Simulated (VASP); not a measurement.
The system is Nd2H3.

```
Nd H
1.0
    -0.02174    0.00707   -4.01101
     2.42768   -4.25844    0.02118
    -7.42421   -4.33994   -0.03303
Nd H
4 6
Direct
  0.46786 0.49165 0.83301
  0.49868 0.00487 0.31166
  0.98597 0.02548 0.67277
  0.97651 0.48519 0.18203
  0.55470 0.23465 0.58045
  0.54315 0.73076 0.08633
  0.50393 0.77807 0.59111
  0.50452 0.27148 0.11355
  0.47782 0.97897 0.81447
  0.48687 0.49888 0.31462
```

| Quantity | Value |
| --- | --- |
| Program | VASP 6.6.1 |
| Task | relaxation of cell and atoms |
| Functional | PBE |
| Potentials or basis | VASP PAW PBE potentials, release 64 (Nd_3, H), 4f in core |
| Cutoff | 500 eV |
| k mesh | 6 × 4 × 4 |
| Occupations | gaussian, width 0.2 eV |
| Spin | no spin polarisation |

At the start: pressure 1.2 GPa; volume 16.91 Å³/atom.

Problem. Where does the relaxation end?

Solution. Over 14 steps the energy falls by 58.2 meV/atom; space group P1 (No. 1, to 0.1 Å) before, P-6m2 (No. 187, to 0.1 Å).

Step by step:
| step | energy change (eV) | largest force (eV/Å) | pressure (GPa) | volume (Å³) |
| --- | --- | --- | --- | --- |
| 1 | 0.0000 | 1.5881 | 1.16 | 169.06 |
| 2 | -0.3183 | 0.7507 | -0.35 | 172.07 |
| 3 | -0.4258 | 0.3785 | -1.55 | 175.28 |
| 4 | -0.4927 | 0.2825 | -0.36 | 170.74 |
| 5 | -0.5077 | 0.2540 | 0.63 | 167.42 |
| 6 | -0.5405 | 0.1939 | 0.44 | 167.77 |
| 7 | -0.5634 | 0.1890 | 0.14 | 168.39 |
| 8 | -0.5724 | 0.0992 | -0.10 | 169.19 |
| 9 | -0.5736 | 0.0977 | -0.23 | 169.61 |
| 10 | -0.5780 | 0.0713 | 0.06 | 168.72 |
| 11 | -0.5787 | 0.0566 | 0.23 | 168.17 |
| 12 | -0.5811 | 0.0446 | 0.00 | 168.96 |
| 13 | -0.5811 | 0.0465 | -0.02 | 169.01 |
| 14 | -0.5816 | 0.0225 | -0.02 | 169.02 |

Final structure:
```yaml
crystal:
  lattice:
    - [0.00037, 0.00034, -3.99144]
    - [2.45716, -4.28966, 0.00000]
    - [-7.40460, -4.30715, 0.00053]
  atoms:
    - { symbol: Nd, position: [0.49944, 0.49955, 0.83355] }
    - { symbol: Nd, position: [0.50020, 0.99743, 0.33313] }
    - { symbol: Nd, position: [0.99941, 0.00234, 0.66642] }
    - { symbol: Nd, position: [0.00026, 0.49957, 0.16688] }
    - { symbol: H, position: [0.49962, 0.23264, 0.58841] }
    - { symbol: H, position: [0.50009, 0.73108, 0.08912] }
    - { symbol: H, position: [0.49968, 0.77061, 0.59014] }
    - { symbol: H, position: [0.50048, 0.26841, 0.08988] }
    - { symbol: H, position: [0.50030, 0.00092, 0.82093] }
    - { symbol: H, position: [0.50052, 0.49745, 0.32152] }
```

The PBE cell relaxation behind this (10 atoms in its input) took 21 min of wall time on one MPI rank of Intel Xeon 6975P-C (Granite Rapids). Command: `mpirun -np 1 vasp_std > vasp.out`. The host was shared with other jobs.
